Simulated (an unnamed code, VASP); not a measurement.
**Two plane-wave programs on CdSe**

The input POSCAR:

```
CdSe
1.0
    0.0000000000      2.8739580000      2.8739580000
    2.8739580000      0.0000000000      2.8739580000
    2.8739580000      2.8739580000      0.0000000000
Cd Se
1 1
Direct
    0.0000000000      0.0000000000      0.0000000000
    0.5000000000      0.5000000000      0.5000000000
```

The input INCAR.step1:

```
PREC = Accurate
ENCUT = 550
ISMEAR = 0
SIGMA = 0.1
LREAL = False
LASPH = True
NELM = 120
NBANDS = 16
GGA = PE
ALGO = Normal
EDIFF = 1E-5
LWAVE = True
LCHARG = False
GGA_COMPAT = False
```

INCAR.step2

```
PREC = Accurate
ENCUT = 550
EDIFF = 1E-6
ISMEAR = 0
SIGMA = 0.1
LREAL = False
LASPH = True
NELM = 120
ALGO = Normal
ISIF = 2
LWAVE = False
LCHARG = False
METAGGA = R2SCAN
LMIXTAU = True
NBANDS = 16
ISTART = 1
GGA_COMPAT = False
```

The input KPOINTS:

```
Automatic mesh
0
Gamma
  6 6 6
```

Input for the unnamed code:

```yaml
crystal:
  lattice:
    - [0.0, 2.873958, 2.873958]
    - [2.873958, 0.0, 2.873958]
    - [2.873958, 2.873958, 0.0]
  atoms:
    - { symbol: Cd, position: [0.0, 0.0, 0.0] }
    - { symbol: Se, position: [0.5, 0.5, 0.5] }
basis:
  ecutwfc: 500
kpoints:
  mp_grid: { grid: [6, 6, 6] }
hamiltonian:
  xc: r2scan
scf:
  occupations: { method: gaussian, width: 0.1 }
output:
  forces: true
  stress: true
  eigenvalues: true
```

Alike in both runs: task single point; functional r2SCAN; k mesh 6 × 6 × 6; occupations gaussian, width 0.1 eV; no spin polarisation.

|  | VASP | unnamed code |
| --- | --- | --- |
| version | VASP 6.6.1 | unnamed code |
| potentials or method | VASP PAW PBE potentials, release 64 (Cd, Se) | scalar-relativistic, plane waves, PAW |
| plane-wave cutoff (eV) | 550 | 500 |
| valence electrons in the cell | 18 | 36 |

```csv
,VASP,unnamed code,unnamed code less VASP
gap on the k mesh at the Fermi level (eV),none,none,-
pressure (GPa),-1.8,-2.1,-0.30
```

VASP's potentials were made for PBE, not for r2SCAN. A gap of «none» marks a metal or a gap that the smearing closes. With one functional, cell and mesh, what is left measures potentials, basis and numerics. VASP's potentials hold 18 valence electrons a cell and the unnamed code's 36, so a difference there can come from the potentials and not from the codes.
